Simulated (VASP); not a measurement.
# Ge (Fmmm) in VASP: relaxation of cell and atoms with PBE

Aim: the relaxation of cell and atoms of Ge with PBE.

Everything below comes from runs of VASP 6.6.1. Logs are shortened: lines on timing, memory, paths and dates and some standing lists are left out, and cuts for length are marked.

### Step 1. The cell of the first run

It takes space group Fmmm (No. 69, orthorhombic). Conventional cell: a = 5.064 Å, b = 5.124 Å, c = 6.595 Å, α = 90.00°, β = 90.00°, γ = 90.00°. Ge (site symmetry mm2) has 5 Ge at 2.52 to 2.68 Å within 3.3 Å.

The cell was generated, and may not be a known phase.

### Step 2. Relaxation of cell and atoms, PBE

File INCAR:

```
  ALGO = Normal
  EDIFF = 1E-7
  EDIFFG = -0.01
  ENCUT = 500
  GGA = PE
  GGA_COMPAT = F
  IBRION = 2
  ISIF = 3
  ISMEAR = 0
  KPAR = 4
  LASPH = T
  LCHARG = F
  LREAL = F
  LWAVE = F
  NELM = 120
  NELMIN = 4
  NSW = 100
  PREC = Accurate
  SIGMA = 0.1
```

File KPOINTS:

```
k-points
0
Gamma
  10 10 4
```

File POSCAR:

```
Ge
1.0
    2.5618082493     -3.2976552033      0.0000000000
    2.5618082493      3.2976552033      0.0000000000
    0.0000000000      0.0000000000     10.1272030333
Ge
8
Direct
    0.8086072778      0.6913943816      0.8750002169
    0.3086056184      0.1913927222      0.1249997831
    0.8086056184      0.6913927222      0.3750002169
    0.3086072778      0.1913943816      0.6249997831
    0.1913943816      0.3086072778      0.3750002169
    0.6913927222      0.8086056184      0.6249997831
    0.1913927222      0.3086056184      0.8750002169
    0.6913943816      0.8086072778      0.1249997831
```

Potentials or basis: VASP PAW PBE potentials, release 64 (Ge_d).

Run with:

```bash
$ cat potpaw_PBE.64/Ge_d/POTCAR > POTCAR
$ mpirun -np 4 vasp_std > vasp.out
```

OUTCAR:

```text
EDIFF = 1E-7
   EDIFFG = -0.01
   ENCUT = 500
   GGA = PE
   IBRION = 2
   ISIF = 3
   ISMEAR = 0
   LASPH = T
   LREAL = F
   NELM = 120
   NELMIN = 4
   NSW = 100
   PREC = Accurate

 ion  position               nearest neighbor table
   1  0.809  0.691  0.875-   7 2.52   8 2.65   6 2.65   7 2.68   7 2.68
   2  0.309  0.191  0.125-   8 2.52   7 2.65   5 2.65   8 2.68   8 2.68
   3  0.809  0.691  0.375-   5 2.52   6 2.65   8 2.65   5 2.68   5 2.68
   4  0.309  0.191  0.625-   6 2.52   5 2.65   7 2.65   6 2.68   6 2.68
   5  0.191  0.309  0.375-   3 2.52   4 2.65   2 2.65   3 2.68   3 2.68
   6  0.691  0.809  0.625-   4 2.52   3 2.65   1 2.65   4 2.68   4 2.68
   7  0.191  0.309  0.875-   1 2.52   2 2.65   4 2.65   1 2.68   1 2.68
   8  0.691  0.809  0.125-   2 2.52   1 2.65   3 2.65   2 2.68   2 2.68

  LATTYP: Found a base centered orthorhombic cell.
 ALAT       =     5.1236164986
 B/A-ratio  =     1.2872373271
 C/A-ratio  =     1.9765731951

  Lattice vectors:

 A1 = (   2.5618082493,  -3.2976552033,   0.0000000000)
 A2 = (   2.5618082493,   3.2976552033,   0.0000000000)
 A3 = (   0.0000000000,   0.0000000000,  10.1272030333)

Analysis of symmetry for initial positions (statically):
=====================================================================
 Subroutine PRICEL returns following result:

  LATTYP: Found a face centered orthorhombic cell.
 ALAT       =     5.0636015166
 B/A-ratio  =     1.0118522324
 C/A-ratio  =     1.3024939630

  Lattice vectors:

 A1 = (   2.5618082493,   3.2976552033,  -0.0000000000)
 A2 = (   0.0000000000,   3.2976552033,   2.5317963651)
 A3 = (   2.5618082493,   0.0000000000,   2.5318051515)

   4 primitive cells build up your supercell.

 Routine SETGRP: Setting up the symmetry group for a
 base centered orthorhombic supercell.

 Subroutine GETGRP returns: Found  8 space group operations
 (whereof  4 operations were pure point group operations)
 out of a pool of  8 trial point group operations.

The static configuration has the point symmetry D_2 .
 The point group associated with its full space group is D_2h.

Analysis of symmetry for dynamics (positions and initial velocities):
=====================================================================
 Subroutine PRICEL returns following result:

  LATTYP: Found a face centered orthorhombic cell.
 ALAT       =     5.0636015166
 B/A-ratio  =     1.0118522324
 C/A-ratio  =     1.3024939630

  Lattice vectors:

 A1 = (   2.5618082493,   3.2976552033,  -0.0000000000)
 A2 = (   0.0000000000,   3.2976552033,   2.5317963651)
 A3 = (   2.5618082493,   0.0000000000,   2.5318051515)

   4 primitive cells build up your supercell.

 Routine SETGRP: Setting up the symmetry group for a
 base centered orthorhombic supercell.

 Subroutine GETGRP returns: Found  8 space group operations
 (whereof  4 operations were pure point group operations)
 out of a pool of  8 trial point group operations.

The dynamic configuration has the point symmetry D_2 .
 The point group associated with its full space group is D_2h.

 Subroutine INISYM returns: Found  8 space group operations
 (whereof  4 operations are pure point group operations),
 and found     4 'primitive' translations

----------------------------------------------------------------------------------------

                                     Primitive cell

  volume of cell :      42.7771

  direct lattice vectors                    reciprocal lattice vectors
     2.561808249  3.297655203 -0.000000000     0.195174978  0.151622623 -0.197487894
     0.000000000  3.297655203  2.531796365    -0.195174978  0.151623149  0.197487894
[... 101 lines left out ...]
   EFERMI_NEDOS =   21; number of points for ismear=-14 and -15
   IALGO  =     38    algorithm
   IMIX   =      4    mixing-type and parameters
     AMIX     =   0.40;   BMIX     =  1.00
     AMIX_MAG =   1.60;   BMIX_MAG =  1.00
  volume/ion in A,a.u.               =      21.39       144.34
  Fermi-wavevector in a.u.,A,eV,Ry     =   1.421424  2.686102 27.489848  2.020447
  Thomas-Fermi vector in A             =   2.542235
   LORBIT       =      0    0 simple, 1 ext, 2 COOP (PROOUT), +10 PAW based schemes
   GGA     = PE    functional components
   LHFCALC =     F    Hartree Fock is set to
   AEXX    =    0.0000 exact exchange contribution
   IVDW    =     0    specifies the selected vdW correction
   LEPSILON=     F    determine dielectric tensor
   LRPA    =     F    only Hartree local field effects (RPA)
 conjugate gradient relaxation of ions
 non-spin polarized calculation
 Gauss-broadening in eV      SIGMA  =   0.10
  energy-cutoff  :      500.00
  volume of cell :      171.11
 maximum number of plane-waves:      4384
   NGX = 15   NGY = 15   NGZ = 37

--------------------------------------- Ionic step        1  -------------------------------------------

 number of electron     112.0000105 magnetization

 Free energy of the ion-electron system (eV)
  ---------------------------------------------------
  ext. energy  EPLUGINS =         0.00000000
  ---------------------------------------------------
  free energy    TOTEN  =       -34.38307363 eV

  energy without entropy =      -34.37237237  energy(sigma->0) =      -34.37772300

------------------------ aborting loop because EDIFF is reached ----------------------------------------

  FORCE on cell =-STRESS in cart. coord.  units (eV):
  Direction    XX          YY          ZZ          XY          YZ          ZX
  --------------------------------------------------------------------------------------
  -------------------------------------------------------------------------------------
  Total       -0.2446551     -0.2018171      0.0536562      0.0000000      0.0000000      0.0000000
  in kB       -2.2908335     -1.8897187      0.5024107      0.0000000      0.0000000      0.0000000
  external PRESSURE =      -1.2260472 kB  Pullay stress =       0.0000000 kB

 VOLUME and BASIS-vectors are now :
 -----------------------------------------------------------------------------
  energy-cutoff  :      500.00
  volume of cell :      171.11
      direct lattice vectors                 reciprocal lattice vectors
     2.561808249 -3.297655203  0.000000000     0.195174639 -0.151622886  0.000000000
     2.561808249  3.297655203  0.000000000     0.195174639  0.151622886  0.000000000
     0.000000000  0.000000000 10.127203033     0.000000000  0.000000000  0.098743947

 POSITION                                       TOTAL-FORCE (eV/Angst)
 -----------------------------------------------------------------------------------
      3.84272     -0.38653      8.86130        -0.000000     -0.003012     -0.000000
      1.28090     -0.38653      1.26590         0.000000     -0.003012      0.000000
      3.84271     -0.38653      3.79770        -0.000000     -0.003012      0.000000
      1.28091     -0.38653      6.32950         0.000000     -0.003012      0.000000
      1.28091      0.38653      3.79770        -0.000000      0.003012     -0.000000
      3.84271      0.38653      6.32950        -0.000000      0.003012     -0.000000
      1.28090      0.38653      8.86130         0.000000      0.003012     -0.000000
      3.84272      0.38653      1.26590         0.000000      0.003012     -0.000000
 -----------------------------------------------------------------------------------
    total drift:                               -0.012247     -0.005408      0.007671

  FREE ENERGIE OF THE ION-ELECTRON SYSTEM (eV)
  ---------------------------------------------------
  free  energy   TOTEN  =       -34.3830736304 eV

  energy  without entropy=      -34.3723723654  energy(sigma->0) =      -34.37772300

--------------------------------------- Ionic step        2  -------------------------------------------

 number of electron     112.0000118 magnetization

 Free energy of the ion-electron system (eV)
  ---------------------------------------------------
  ext. energy  EPLUGINS =         0.00000000
  ---------------------------------------------------
  free energy    TOTEN  =       -34.38335649 eV

  energy without entropy =      -34.37284049  energy(sigma->0) =      -34.37809849

 E-fermi :   5.1574     XC(G=0): -10.4512

 val. band max:        5.1497718899   @ k =  -0.2000   0.2000   0.2500
 cond. band min:       5.1619982594   @ k =  -0.3000   0.3000   0.2500
 fundamental gap:      0.0122263695
 Fermi energy:         5.1573635806

 k-point     1 :       0.0000    0.0000    0.0000
  band No.  band energies     occupation
      1     -19.4067      2.00000
      2     -19.3674      2.00000
      3     -19.3674      2.00000
      4     -19.3442      2.00000
      5     -19.3409      2.00000
      6     -19.3409      2.00000
[... 1669 lines left out ...]
     66      10.5189      0.00000
     67      11.0495      0.00000

 [... further k-points ...]

------------------------ aborting loop because EDIFF is reached ----------------------------------------

  FORCE on cell =-STRESS in cart. coord.  units (eV):
  Direction    XX          YY          ZZ          XY          YZ          ZX
  --------------------------------------------------------------------------------------
  -------------------------------------------------------------------------------------
  Total        0.0078141      0.0380907      0.0538097      0.0000000      0.0000000      0.0000000
  in kB        0.0733410      0.3575100      0.5050445      0.0000000      0.0000000      0.0000000
  external PRESSURE =       0.3119652 kB  Pullay stress =       0.0000000 kB

 VOLUME and BASIS-vectors are now :
 -----------------------------------------------------------------------------
  energy-cutoff  :      500.00
  volume of cell :      170.70
      direct lattice vectors                 reciprocal lattice vectors
     2.558028682 -3.293641878  0.000000000     0.195463016 -0.151807640  0.000000000
     2.558028682  3.293641878  0.000000000     0.195463016  0.151807640  0.000000000
     0.000000000  0.000000000 10.130479837     0.000000000  0.000000000  0.098712007

 POSITION                                       TOTAL-FORCE (eV/Angst)
 -----------------------------------------------------------------------------------
      3.83705     -0.38620      8.86417        -0.000000      0.007654     -0.000000
      1.27901     -0.38620      1.26631         0.000000      0.007654      0.000000
      3.83704     -0.38620      3.79893        -0.000000      0.007654     -0.000000
      1.27902     -0.38620      6.33155         0.000000      0.007654     -0.000000
      1.27902      0.38620      3.79893        -0.000000     -0.007654     -0.000000
      3.83704      0.38620      6.33155         0.000000     -0.007654      0.000000
      1.27901      0.38620      8.86417         0.000000     -0.007654     -0.000000
      3.83705      0.38620      1.26631        -0.000000     -0.007654      0.000000
 -----------------------------------------------------------------------------------
    total drift:                               -0.012193     -0.005385      0.007678

  FREE ENERGIE OF THE ION-ELECTRON SYSTEM (eV)
  ---------------------------------------------------
  free  energy   TOTEN  =       -34.3833564925 eV

  energy  without entropy=      -34.3728404871  energy(sigma->0) =      -34.37809849

 reached required accuracy - stopping structural energy minimisation
```

Run time: 8.7 min. Hardware: 4 MPI ranks of AMD EPYC 9755, shared host; peak memory 0.69 GiB.

Results:

- Free energy: -34.3834 eV
- Relaxed volume: 21.34 Å³/atom
- Relaxed cell: a = 4.170 Å, b = 4.170 Å, c = 10.130 Å, α = 90.00°, β = 90.00°, γ = 104.33°
- Space group after relaxing (to 0.1 Å): I4/mmm (No. 139)
- Energy gained by relaxing: 0.0 meV/atom
- Ionic steps: 2
- Pressure after relaxing: 0.0 GPa
- Largest force after relaxing: 0.008 eV/Å
- Band gap on the k mesh: zero (bands 56 and 57 overlap by 3.37 eV)

Forces in eV/Å, atoms in the order of the input:
```
Ge   0.000  0.008  0.000
Ge   0.000  0.008  0.000
Ge   0.000  0.008  0.000
Ge   0.000  0.008  0.000
Ge   0.000 -0.008  0.000
Ge   0.000 -0.008  0.000
Ge   0.000 -0.008  0.000
Ge   0.000 -0.008  0.000
```

The path:
```csv
step,energy change (eV),largest force (eV/Å),pressure (GPa),volume (Å³)
1,0.0000,0.0030,-0.12,171.11
2,-0.0003,0.0077,0.03,170.70
```

Final structure:
```
CELL_PARAMETERS angstrom
2.55803 -3.29364 0.00000
2.55803 3.29364 0.00000
0.00000 0.00000 10.13048
ATOMIC_POSITIONS crystal
Ge 0.80863 0.69137 0.87500
Ge 0.30863 0.19137 0.12500
Ge 0.80863 0.69137 0.37500
Ge 0.30863 0.19137 0.62500
Ge 0.19137 0.30863 0.37500
Ge 0.69137 0.80863 0.62500
Ge 0.19137 0.30863 0.87500
Ge 0.69137 0.80863 0.12500
```
